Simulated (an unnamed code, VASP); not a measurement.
**Two plane-wave programs on AlNi3**

```
Al Ni
1.0
     3.56668    0.00000    0.00000
     0.00000    3.56668    0.00000
     0.00000    0.00000    3.28134
Al Ni
1 3
Cartesian
  0.0000 0.0000 0.0000
  0.0000 1.7833 1.6407
  1.7833 0.0000 1.6407
  1.7833 1.7833 0.0000
```

Change from the starting cell: strain +0.000 along x and y, -0.080 along z, atoms carried along.

Alike in both runs: task single point; functional PBE; k mesh 14 × 14 × 14; occupations gaussian, width 0.15 eV; collinear spin.

|  | VASP | unnamed code |
| --- | --- | --- |
| version | VASP 6.6.1 | unnamed code |
| potentials or method | VASP PAW PBE potentials, release 64 (Al, Ni) | scalar-relativistic, plane waves, PAW |
| plane-wave cutoff (eV) | 520 | 420 |
| valence electrons in the cell | 33 | 57 |

```csv
,VASP,unnamed code,unnamed code less VASP
gap on the k mesh at the Fermi level (eV),none,none,-
pressure (GPa),18.4,18.5,+0.03
"traceless stress, the component that is largest in VASP (GPa)",3.71,4.01,+0.299
net moment per atom (μB),0.04,0.10,+0.058
size of the moment on the site where the two differ most (μB),0.06,0.15,+0.092
```

Site moments also hang on the region over which each program counts them. A gap of «none» marks a metal or a gap that the smearing closes. The functional is the same, so the differences come from potentials, cutoffs and numerics. VASP's potentials hold 33 valence electrons a cell and the unnamed code's 57, so a difference there can come from the potentials and not from the codes.

How long it took:

- unnamed code: 157 s of wall time on 2 threads of an Intel Xeon at 2.5 GHz (Skylake/Cascade Lake), started by `dft run input.yaml --threads 2 --pin off --max-ram 5120MiB --backend cpu --events-out ev --progress --plain --runs-dir out`.

Each time is that of a single run on a shared host, so it is rough. A time includes anything else that the run computed. The unnamed code was a development build.
